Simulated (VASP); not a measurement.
# YbNbS2 (R-3m) in VASP: settings compared

YbNbS2 is run at these levels: RPBE, r2SCAN; tasks: single point.

Program: VASP 6.6.1. These are calculated values, not measurements. Logs are shortened: lines on timing, memory, paths and dates and some standing lists are left out, and cuts for length are marked.

### Step 1. The cell of the first run

It takes space group R-3m (No. 166, trigonal). Conventional cell: a = 3.503 Å, b = 3.503 Å, c = 20.785 Å, α = 90.00°, β = 90.00°, γ = 120.00°. Nb (site symmetry -3m) has 6 S at 2.37 Å within 3.1 Å. Within 4.0 Å of Yb (site symmetry -3m) lie 6 S at 3.01 Å and 6 Yb at 3.50 Å. S (site symmetry 3m) has 3 Nb at 2.37 Å and 3 Yb at 3.01 Å within 3.1 Å.

### Step 2. Single point, RPBE

Contents of INCAR:

```
ALGO     = Normal         # electronic algorithm
EDIFF    = 1E-6           # SCF threshold, eV
ENCUT    = 520            # plane-wave cutoff, eV
GGA      = RP             # functional
ISIF     = 2              # what is computed and relaxed
ISMEAR   = -1             # smearing method
LASPH    = T              # aspherical terms in the spheres
LCHARG   = F              # write CHGCAR
LREAL    = F              # projectors in reciprocal space
LWAVE    = F              # write WAVECAR
NBANDS   = 32             # bands
NELM     = 100            # most SCF steps
PREC     = Accurate       # precision mode
SIGMA    = 0.042          # smearing width, eV
```

Contents of KPOINTS:

```
k-points
0
Gamma
  6 6 6
```

Contents of POSCAR:

```
YbNbS2
1.0
    1.7517450000      3.0341100000      0.0000000000
   -1.7517450000      3.0341100000      0.0000000000
   -1.7517450000      1.0113670000      6.9282060000
Nb Yb S
1 1 2
Direct
    0.0000000000      0.0000000000      0.0000000000
    0.5000000000      0.0000000000      0.5000000000
    0.2740000000      0.4520000000      0.8220000000
    0.7260000000      0.5480000000      0.1780000000
```

Potentials or basis: VASP PAW PBE potentials, release 64 (Nb_sv, Yb, S).

Command:

```bash
cat potpaw_PBE.64/Nb_sv/POTCAR potpaw_PBE.64/Yb/POTCAR potpaw_PBE.64/S/POTCAR > POTCAR
mpirun -np 1 vasp_std > vasp.out
```

OUTCAR:

```text
EDIFF = 1E-6
   ENCUT = 520
   GGA = RP
   ISIF = 2
   ISMEAR = -1
   LASPH = T
   LREAL = F
   NELM = 100
   PREC = Accurate

 ion  position               nearest neighbor table
   1  0.000  0.000  0.000-   4 2.37   4 2.37   3 2.37   3 2.37   3 2.37   4 2.37
   2  0.500  0.000  0.500-   3 3.01   3 3.01   4 3.01   4 3.01   3 3.01   4 3.01
   3  0.274  0.452  0.822-   1 2.37   1 2.37   1 2.37   2 3.01   2 3.01   2 3.01
   4  0.726  0.548  0.178-   1 2.37   1 2.37   1 2.37   2 3.01   2 3.01   2 3.01

  LATTYP: Found a trigonal (rhomboedric) cell.
 ALAT       =     7.2174449864
 COS(alpha) =     0.8821838561

  Lattice vectors:

 A1 = (   1.7517450000,   1.0113670000,   6.9282060000)
 A2 = (  -1.7517450000,   1.0113670000,   6.9282060000)
 A3 = (  -0.0000000000,  -2.0227430000,   6.9282060000)

Analysis of symmetry for initial positions (statically):
=====================================================================
 Subroutine PRICEL returns:
 Original cell was already a primitive cell.

 Routine SETGRP: Setting up the symmetry group for a
 trigonal (rhombohedral) supercell.

 Subroutine GETGRP returns: Found 12 space group operations
 (whereof 12 operations were pure point group operations)
 out of a pool of 12 trial point group operations.

The static configuration has the point symmetry D_3d.

Analysis of symmetry for dynamics (positions and initial velocities):
=====================================================================
 Subroutine PRICEL returns:
 Original cell was already a primitive cell.

 Routine SETGRP: Setting up the symmetry group for a
 trigonal (rhombohedral) supercell.

 Subroutine GETGRP returns: Found 12 space group operations
 (whereof 12 operations were pure point group operations)
 out of a pool of 12 trial point group operations.

The dynamic configuration has the point symmetry D_3d.

 Subroutine INISYM returns: Found 12 space group operations
 (whereof 12 operations are pure point group operations),
 and found     1 'primitive' translations

----------------------------------------------------------------------------------------

                                     Primitive cell

  volume of cell :      73.6466

  direct lattice vectors                    reciprocal lattice vectors
     1.751745000  3.034110000  0.000000000     0.285429672  0.164792971  0.048112575
    -1.751745000  3.034110000  0.000000000    -0.285429672  0.164792971 -0.096224935
    -1.751745000  1.011367000  6.928206000     0.000000000  0.000000000  0.144337510

  length of vectors
     3.503488838  3.503488838  7.217444986     0.333079030  0.343345393  0.144337510

  position of ions in fractional coordinates (direct lattice)
     0.000000000  0.000000000  0.000000000
     0.500000000  1.000000000  0.500000000
     0.274000000  0.452000000  0.822000000
     0.726000000  0.548000000  0.178000000

  ion indices of the primitive-cell ions
   primitive index   ion index
                 1           1
                 2           2
                 3           3
                 4           4

----------------------------------------------------------------------------------------

 KPOINTS: k-points

Automatic generation of k-mesh.
 Grid dimensions read from file:
 generate k-points for:    6    6    6

 Generating k-lattice:

  Cartesian coordinates                     Fractional coordinates (reciprocal lattice)
     0.047571612  0.027465495  0.008018762     0.166666667  0.000000000  0.000000000
    -0.047571612  0.027465495 -0.016037489     0.000000000  0.166666667 -0.000000000
     0.000000000  0.000000000  0.024056252     0.000000000  0.000000000  0.166666667

  Length of vectors
     0.055513172  0.057224232  0.024056252

  Shift w.r.t. Gamma in fractional coordinates (k-lattice)
     0.000000000  0.000000000  0.000000000

 Subroutine IBZKPT returns following result:
 ===========================================

 Found     32 irreducible k-points:

 Following reciprocal coordinates:
            Coordinates               Weight
  0.000000  0.000000  0.000000      1.000000
  0.166667  0.000000 -0.000000      6.000000
  0.333333  0.000000 -0.000000      6.000000
  0.500000  0.000000  0.000000      3.000000
  0.000000  0.166667  0.000000      6.000000
  0.333333  0.166667  0.000000      6.000000
[... 16 lines left out ...]
 -0.166667  0.500000  0.166667     12.000000
  0.000000 -0.333333  0.166667      6.000000
 [... further k-points ...]
   k-points           NKPTS =     32   k-points in BZ     NKDIM =     32   number of bands    NBANDS=     32
   number of dos      NEDOS =    301   number of ions     NIONS =      4
   total plane-waves  NPLWV =  42336
   dimension x,y,z NGX =    28 NGY =   28 NGZ =   54
   dimension x,y,z NGXF=    56 NGYF=   56 NGZF=  108
   ions per type =               1   1   2
   NGX,Y,Z   is equivalent  to a cutoff of  13.29, 13.29, 12.44 a.u.
   NGXF,Y,Z  is equivalent  to a cutoff of  26.57, 26.57, 24.88 a.u.
 SYSTEM =  unknown system
   PREC   = accura    normal or accurate (medium, high low for compatibility)
   ISTART =      0    job   : 0-new  1-cont  2-samecut
   ICHARG =      2    charge: 1-file 2-atom 10-const
   ISPIN  =      1    spin polarized calculation?
   LNONCOLLINEAR =      F non collinear calculations
   LSORBIT =      F    spin-orbit coupling
   LASPH  =      T    aspherical Exc in radial PAW
   ENCUT  =  520.0 eV  38.22 Ry    6.18 a.u.   6.51  6.51 13.42*2*pi/ulx,y,z
   NELM   =    100;   NELMIN=  2; NELMDL= -5     # of ELM steps
   EDIFF  = 0.1E-05   stopping-criterion for ELM
   LREAL  =      F    real-space projection
   EDIFFG = 0.1E-04   stopping-criterion for IOM
   NSW    =      0    number of steps for IOM
   IBRION =     -1    ionic relax: 0-MD 1-quasi-New 2-CG
   NFREE  =      0    steps in history (QN), initial steepest desc. (CG)
   ISIF   =      2    stress and relaxation
   ISYM   =      2    0-nonsym 1-usesym 2-fastsym
   POTIM  = 0.5000    time-step for ionic-motion
   TEBEG  =    0.0;   TEEND  =   0.0 temperature during run
   PSTRESS=    0.0 pullay stress
   NELECT =      49.0000    total number of electrons
   NUPDOWN=      -1.0000    fix difference up-down
   EMIN   =  10.00;   EMAX   =-10.00  energy-range for DOS
   EFERMI =   0.00;   METHOD = LEGACY
   ISMEAR =    -1;   SIGMA  =   0.04  broadening in eV -4-tet -1-fermi 0-gaus
   EFERMI_NEDOS =   21; number of points for ismear=-14 and -15
   IALGO  =     38    algorithm
   IMIX   =      4    mixing-type and parameters
     AMIX     =   0.40;   BMIX     =  1.00
     AMIX_MAG =   1.60;   BMIX_MAG =  1.00
  volume/ion in A,a.u.               =      18.41       124.25
  Fermi-wavevector in a.u.,A,eV,Ry     =   1.429187  2.700773 27.790944  2.042577
  Thomas-Fermi vector in A             =   2.549168
   LORBIT       =      0    0 simple, 1 ext, 2 COOP (PROOUT), +10 PAW based schemes
   GGA     = RP    functional components
   LHFCALC =     F    Hartree Fock is set to
   AEXX    =    0.0000 exact exchange contribution
   IVDW    =     0    specifies the selected vdW correction
   LEPSILON=     F    determine dielectric tensor
   LRPA    =     F    only Hartree local field effects (RPA)
 non-spin polarized calculation
  energy-cutoff  :      520.00
  volume of cell :       73.65
 maximum number of plane-waves:      2024
 NGX is ok and might be reduce to    28
   NGX = 13   NGY = 13   NGZ = 27

 number of electron      49.0000001 magnetization

 Free energy of the ion-electron system (eV)
  ---------------------------------------------------
  ext. energy  EPLUGINS =         0.00000000
  ---------------------------------------------------
  free energy    TOTEN  =       -23.81650130 eV

  energy without entropy =      -23.80794529  energy(sigma->0) =      -23.81222329

 E-fermi :   8.3684     XC(G=0): -11.1774

 val. band max:        8.2990005475   @ k =   0.1667   0.0000   0.1667
 cond. band min:       8.3708823077   @ k =  -0.3333   0.0000   0.1667
 fundamental gap:      0.0718817602
 Fermi energy:         8.3683890916

 k-point     1 :       0.0000    0.0000    0.0000
  band No.  band energies     occupation
      1     -47.4682      2.00000
      2     -43.7197      2.00000
      3     -23.6492      2.00000
      4     -23.6492      2.00000
      5     -23.5801      2.00000
      6     -16.1690      2.00000
[... 24 lines left out ...]
     31      11.8335      0.00000
     32      12.0726      0.00000

 k-point     2 :       0.1667    0.0000   -0.0000
  band No.  band energies     occupation
      1     -47.4624      2.00000
      2     -43.7136      2.00000
      3     -23.7311      2.00000
      4     -23.6665      2.00000
      5     -23.5629      2.00000
      6     -16.1462      2.00000
[... 24 lines left out ...]
     31      12.1997      0.00000
     32      12.6681      0.00000

 k-point     3 :       0.3333    0.0000   -0.0000
  band No.  band energies     occupation
      1     -47.4508      2.00000
      2     -43.7014      2.00000
      3     -23.8903      2.00000
      4     -23.7009      2.00000
      5     -23.5281      2.00000
      6     -16.2499      2.00000
[... 24 lines left out ...]
     31      12.2998      0.00000
     32      13.0074      0.00000

 k-point     4 :       0.5000    0.0000    0.0000
  band No.  band energies     occupation
      1     -47.4450      2.00000
      2     -43.6953      2.00000
      3     -23.9679      2.00000
      4     -23.7180      2.00000
      5     -23.5107      2.00000
      6     -16.3616      2.00000
[... 24 lines left out ...]
     31      12.0638      0.00000
     32      12.3723      0.00000

 k-point     5 :       0.0000    0.1667    0.0000
  band No.  band energies     occupation
      1     -47.4624      2.00000
      2     -43.7136      2.00000
      3     -23.7311      2.00000
      4     -23.6665      2.00000
      5     -23.5629      2.00000
      6     -16.1465      2.00000
[... 584 lines left out ...]
     31      11.9326      0.00000
     32      13.9580      0.00000

 k-point    22 :      -0.3333    0.5000    0.1667
  band No.  band energies     occupation
      1     -47.4450      2.00000
      2     -43.6953      2.00000
      3     -23.9264      2.00000
      4     -23.7612      2.00000
      5     -23.5109      2.00000
      6     -16.3026      2.00000
[... 24 lines left out ...]
     31      12.1080      0.00000
     32      12.9010      0.00000

 k-point    23 :      -0.1667    0.5000    0.1667
  band No.  band energies     occupation
      1     -47.4450      2.00000
      2     -43.6953      2.00000
      3     -23.9264      2.00000
      4     -23.7612      2.00000
      5     -23.5109      2.00000
      6     -16.3024      2.00000
[... 24 lines left out ...]
     31      12.0811      0.00000
     32      12.9805      0.00000

 k-point    24 :       0.0000   -0.3333    0.1667
  band No.  band energies     occupation
      1     -47.4508      2.00000
      2     -43.7014      2.00000
      3     -23.8904      2.00000
      4     -23.7009      2.00000
      5     -23.5281      2.00000
      6     -16.2493      2.00000
[... 24 lines left out ...]
     31      11.8480      0.00000
     32      12.5157      0.00000

 [... further k-points ...]

------------------------ aborting loop because EDIFF is reached ----------------------------------------

  FORCE on cell =-STRESS in cart. coord.  units (eV):
  Direction    XX          YY          ZZ          XY          YZ          ZX
  --------------------------------------------------------------------------------------
  -------------------------------------------------------------------------------------
  Total        9.1768433      9.1768352      5.3478539      0.0000000     -0.0000023      0.0000000
  in kB      199.6415364    199.6413598    116.3421593      0.0000000     -0.0000504      0.0000000
  external PRESSURE =     171.8750185 kB  Pullay stress =       0.0000000 kB

 VOLUME and BASIS-vectors are now :
 -----------------------------------------------------------------------------
  energy-cutoff  :      520.00
  volume of cell :       73.65
      direct lattice vectors                 reciprocal lattice vectors
     1.751745000  3.034110000  0.000000000     0.285429672  0.164792971  0.048112575
    -1.751745000  3.034110000  0.000000000    -0.285429672  0.164792971 -0.096224935
    -1.751745000  1.011367000  6.928206000     0.000000000  0.000000000  0.144337510

 POSITION                                       TOTAL-FORCE (eV/Angst)
 -----------------------------------------------------------------------------------
      0.00000      0.00000      0.00000         0.000000      0.000000      0.000000
      0.00000      2.02274      3.46410         0.000000      0.000000      0.000000
     -1.75175      3.03411      5.69499         0.000000      0.000002     -4.305428
      0.00000      4.04548      1.23322        -0.000000     -0.000002      4.305428
 -----------------------------------------------------------------------------------
    total drift:                               -0.000000      0.000000      0.000000

  FREE ENERGIE OF THE ION-ELECTRON SYSTEM (eV)
  ---------------------------------------------------
  free  energy   TOTEN  =       -23.8165013024 eV

  energy  without entropy=      -23.8079452862  energy(sigma->0) =      -23.81222329
```

Run time: 3.9 min. Hardware: 1 thread of Intel Xeon 6975P-C (Granite Rapids), shared host; peak memory 0.25 GiB.

What came out:

| Property | Result |
| --- | --- |
| Free energy | -23.8165 eV |
| Pressure | 17.2 GPa |
| Largest force | 4.305 eV/Å |

Forces in eV/Å, atoms in the order of the input:
```
Nb   0.000  0.000  0.000
Yb   0.000  0.000  0.000
S    0.000  0.000 -4.305
S    0.000  0.000  4.305
```

Caveat: the PAW data sets were made with another functional, which shifts forces and pressure a little; spin-orbit coupling is left out, which moves the levels of the heavy elements; without U or exact exchange the f levels are misplaced, which can close gaps and shift moments and volumes.

### Step 3. Single point, r2SCAN

POSCAR is that of step 2.

Contents of INCAR.step1:

```
PREC = Accurate ; ENCUT = 520
ISMEAR = -1 ; SIGMA = 0.042
LREAL = False ; LASPH = True
NELM = 60 ; NBANDS = 32
GGA = PE ; ALGO = Normal
EDIFF = 1E-4 ; LWAVE = True
LCHARG = False
```

Contents of INCAR.step2:

```
PREC = Accurate ; ENCUT = 520
EDIFF = 1E-6 ; ISMEAR = -1
SIGMA = 0.042 ; LREAL = False
LASPH = True ; NELM = 60
ALGO = Normal ; ISIF = 2
LWAVE = False ; LCHARG = False
METAGGA = R2SCAN ; LMIXTAU = True
NBANDS = 32 ; ISTART = 1
```

Contents of KPOINTS:

```
regular mesh
0
Gamma
  6 6 6
```

Potentials or basis: VASP PAW PBE potentials, release 64 (Nb_sv, Yb, S).

Command:

```bash
cat potpaw_PBE.64/Nb_sv/POTCAR potpaw_PBE.64/Yb/POTCAR potpaw_PBE.64/S/POTCAR > POTCAR
cp INCAR.step1 INCAR
mpirun -np 1 vasp_std > vasp.out
cp INCAR.step2 INCAR
mpirun -np 1 vasp_std > vasp.out
```

OUTCAR:

```text
PREC = Accurate
   ENCUT = 520
   EDIFF = 1E-6
   ISMEAR = -1
   LREAL = False
   LASPH = True
   NELM = 60
   ISIF = 2
   METAGGA = R2SCAN
   ISTART = 1

 ion  position               nearest neighbor table
   1  0.000  0.000  0.000-   4 2.37   4 2.37   3 2.37   3 2.37   3 2.37   4 2.37
   2  0.500  0.000  0.500-   3 3.01   3 3.01   4 3.01   4 3.01   3 3.01   4 3.01
   3  0.274  0.452  0.822-   1 2.37   1 2.37   1 2.37   2 3.01   2 3.01   2 3.01
   4  0.726  0.548  0.178-   1 2.37   1 2.37   1 2.37   2 3.01   2 3.01   2 3.01

  LATTYP: Found a trigonal (rhomboedric) cell.
 ALAT       =     7.2174449864
[... 1039 lines left out ...]
  --------------------------------------------------------------------------------------
  -------------------------------------------------------------------------------------
  Total        7.2466170      7.2466106      2.7540954      0.0000000     -0.0000012      0.0000000
  in kB      157.6496078    157.6494684     59.9151389      0.0000000     -0.0000259      0.0000000
  external PRESSURE =     125.0714050 kB  Pullay stress =       0.0000000 kB

 VOLUME and BASIS-vectors are now :
 -----------------------------------------------------------------------------
  energy-cutoff  :      520.00
  volume of cell :       73.65
      direct lattice vectors                 reciprocal lattice vectors
     1.751745000  3.034110000  0.000000000     0.285429672  0.164792971  0.048112575
    -1.751745000  3.034110000  0.000000000    -0.285429672  0.164792971 -0.096224935
    -1.751745000  1.011367000  6.928206000     0.000000000  0.000000000  0.144337510

 POSITION                                       TOTAL-FORCE (eV/Angst)
 -----------------------------------------------------------------------------------
      0.00000      0.00000      0.00000        -0.000000      0.000000      0.000000
      0.00000      2.02274      3.46410        -0.000000      0.000000      0.000000
     -1.75175      3.03411      5.69499        -0.000000      0.000002     -4.509610
      0.00000      4.04548      1.23322         0.000000     -0.000002      4.509610
 -----------------------------------------------------------------------------------
    total drift:                               -0.000000      0.000000      0.000000

  FREE ENERGIE OF THE ION-ELECTRON SYSTEM (eV)
  ---------------------------------------------------
  free  energy   TOTEN  =       -80.6787702773 eV

  energy  without entropy=      -80.6721636895  energy(sigma->0) =      -80.67546698
```

Run time: 12 min. Hardware: 1 thread of Intel Xeon 6975P-C (Granite Rapids), shared host; peak memory 0.27 GiB.

Results:

| Property | Result |
| --- | --- |
| Free energy | -80.6788 eV |
| Pressure | 12.5 GPa |
| Largest force | 4.510 eV/Å |

Forces in eV/Å, atoms in the order of the input:
```
Nb   0.000  0.000  0.000
Yb   0.000  0.000  0.000
S    0.000  0.000 -4.510
S    0.000  0.000  4.510
```

Caveat: the PAW data sets were made with another functional, which shifts forces and pressure a little; spin-orbit coupling is left out, which moves the levels of the heavy elements; without U or exact exchange the f levels are misplaced, which can close gaps and shift moments and volumes. Spin polarisation is off, so any magnetic state and its effect on volume and gap are missing.
